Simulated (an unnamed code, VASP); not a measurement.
Two plane-wave programs on CuMo2

```
Cu Mo
1.0
     0.00000    2.74444    2.74444
     2.74444    0.00000    2.74444
     2.74444    2.74444    0.00000
Cu Mo
1 2
Direct
  0.00000 0.00000 0.00000
  0.25000 0.25000 0.25000
  0.75000 0.75000 0.75000
```

Alike in both runs: task relaxation of cell and atoms; functional PBE; k mesh 6 × 6 × 6; occupations gaussian, width 0.1 eV; no spin polarisation.

|  | VASP | unnamed code |
| --- | --- | --- |
| version | VASP 6.6.1 | unnamed code |
| potentials or method | VASP PAW PBE potentials, release 64 (Cu, Mo_sv) | scalar-relativistic, plane waves, PAW |
| plane-wave cutoff (eV) | 600 | 420 |
| valence electrons in the cell | 39 | 47 |

VASP gave:

- gap on the k mesh at the Fermi level, each at its own relaxed structure (eV): none
- relaxed volume (Å³/atom): 16.32
- relaxed length of the cell vector where the two differ most in proportion (Å): 4.106

Question: What did the unnamed code give for the same quantities?

Answer: gap on the k mesh at the Fermi level, each at its own relaxed structure (eV): none; relaxed volume (Å³/atom): 16.28; relaxed length of the cell vector where the two differ most in proportion (Å): 4.103.

A gap of «none» marks a metal or a gap that the smearing closes. VASP's potentials hold 39 valence electrons a cell and the unnamed code's 47, so a difference there can come from the potentials and not from the codes.

Noted on VASP's run: the volume moved by over 15 %.

Time and hardware:

|  | VASP | unnamed code |
| --- | --- | --- |
| wall time | not given | 7.1 s |
| run on | 1 core | 1 thread |
| processor | Intel Xeon 8259CL | Intel Xeon Platinum 8375C (Ice Lake) |
| launch command | `mpirun -np 1 vasp_std > vasp.out` | `dft run input.yaml --threads 1 --pin off --max-ram 2560MiB --backend cpu --events-out ev --progress --plain --runs-dir out` |

Each run was timed once on a host shared with other jobs, which can slow it. The unnamed code's time covers its whole relaxation, of 5 steps. The unnamed code was a development build.
